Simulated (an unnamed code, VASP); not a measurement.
# Ge in VASP and in the unnamed code

```
CELL_PARAMETERS angstrom
2.57409 0.00000 0.00000
0.00000 2.57409 0.00000
0.00000 0.00000 2.57409
ATOMIC_POSITIONS crystal
Ge 0.00000 0.00000 0.00000
```

Alike in both runs: task single point; functional LDA; k mesh 13 × 13 × 13; occupations fermi-dirac, width 0.1 eV; no spin polarisation.

|  | VASP | unnamed code |
| --- | --- | --- |
| version | VASP 6.6.1 | unnamed code |
| potentials or method | VASP PAW LDA potentials, release 64 (Ge_d), cutoff 520 eV | plane waves (420 eV) with PAW, scalar-relativistic |
| valence electrons in the cell | 14 | 14 |

The unnamed code gave:

- pressure (GPa): 8.4

Q: Estimate VASP's values.

A: Pressure (GPa): 8.5.

LDA's correlation is that of Perdew and Zunger in VASP and of Perdew and Wang (1992) in the unnamed code.

Time and hardware:

|  | VASP | unnamed code |
| --- | --- | --- |
| wall time | not given | 0.64 s |
| run on | 1 core | 2 threads |
| processor | Intel Xeon 6975P-C | Arm Neoverse V1 |
| launch command | `mpirun -np 1 vasp_std > vasp.out` | `dft run input.yaml --threads 2 --pin off --max-ram 5120MiB --backend cpu --events-out ev --progress --plain --runs-dir out` |

Each run was timed once on a shared host, so it is rough. A time includes anything else that the run computed. The unnamed code was a development build. These times show the scale of the cost.
